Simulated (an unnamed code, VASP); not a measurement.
**One calculation of BaTiO3, two programs**

Contents of INCAR:

```
SYSTEM = BaTiO3
ALGO = Normal
EDIFF = 1E-6
ENCUT = 1340
GGA = PE
GGA_COMPAT = .False.
ISIF = 2
ISMEAR = 0
LASPH = .True.
LCHARG = .False.
LREAL = .False.
LWAVE = .False.
NBANDS = 28
NELM = 120
PREC = Accurate
SIGMA = 0.05
```

The input KPOINTS:

```
k-points
0
Gamma
  8 8 8
  0 0 0
```

POSCAR

```
BaTiO3
1.0
    4.0192318615      0.0000000000      0.0000000000
    0.0000000000      4.0192318615      0.0000000000
    0.0000000000      0.0000000000      4.3408238260
Ba Ti O
1 1 3
Direct
    0.0000000000      0.0000000000      0.0000000000
    0.5000000000      0.5000000000      0.5000000000
    0.5000000000      0.5000000000      0.0000000000
    0.5000000000      0.0000000000      0.5000000000
    0.0000000000      0.5000000000      0.5000000000
```

Input for the unnamed code:

```yaml
crystal:
  lattice:
    - [4.0192318615, 0.0, 0.0]
    - [0.0, 4.0192318615, 0.0]
    - [0.0, 0.0, 4.340823826]
  atoms:
    - { symbol: Ba, position: [0.0, 0.0, 0.0] }
    - { symbol: Ti, position: [0.5, 0.5, 0.5] }
    - { symbol: O, position: [0.5, 0.5, 0.0] }
    - { symbol: O, position: [0.5, 0.0, 0.5] }
    - { symbol: O, position: [0.0, 0.5, 0.5] }
basis:
  ecutwfc: 420
kpoints:
  mp_grid: { grid: [8, 8, 8] }
hamiltonian:
  xc: pbe
scf:
  occupations: { method: gaussian, width: 0.05 }
output:
  forces: true
  stress: true
  eigenvalues: true
```

Change from the starting cell: strain +0.000 along x and y, +0.080 along z, atoms carried along.

Alike in both runs: task single point; functional PBE; k mesh 8 × 8 × 8; occupations gaussian, width 0.05 eV; no spin polarisation.

|  | VASP | unnamed code |
| --- | --- | --- |
| version | VASP 6.6.1 | unnamed code |
| potentials or method | VASP PAW PBE potentials, release 64 (Ba_sv, Ti_sv, O_h) | scalar-relativistic, plane waves, PAW |
| plane-wave cutoff (eV) | 1340 | 420 |
| valence electrons in the cell | 40 | 40 |

|  | VASP | unnamed code | unnamed code less VASP |
| --- | --- | --- | --- |
| gap on the k mesh at the Fermi level (eV) | 1.45 | 1.49 | +0.041 |
| least direct gap on the mesh (eV) | 1.72 | 1.75 | +0.028 |
| pressure (GPa) | -8.3 | -9.4 | -1.15 |
| traceless stress, the component that is largest in VASP (GPa) | -5.81 | -5.52 | +0.294 |

With one functional, cell and mesh, what is left measures potentials, basis and numerics.

Spin-orbit coupling is off throughout.

Time and hardware:

|  | unnamed code | VASP |
| --- | --- | --- |
| wall time | 4.5 s | not given |
| run on | 2 threads | 1 core |
| processor | Intel Xeon Platinum 8259CL (Skylake/Cascade Lake) | Intel Xeon Platinum 8259CL (Skylake/Cascade Lake) |
| launch command | `dft run input.yaml --threads 2 --pin off --max-ram 5120MiB --backend cpu --events-out ev --progress --plain --runs-dir out` | `mpirun -np 1 vasp_std > vasp.out` |

Each time is that of a single run on a host shared with other jobs, which can slow it. A time includes anything else that the run computed. The unnamed code was a development build. These times show the scale of the cost.
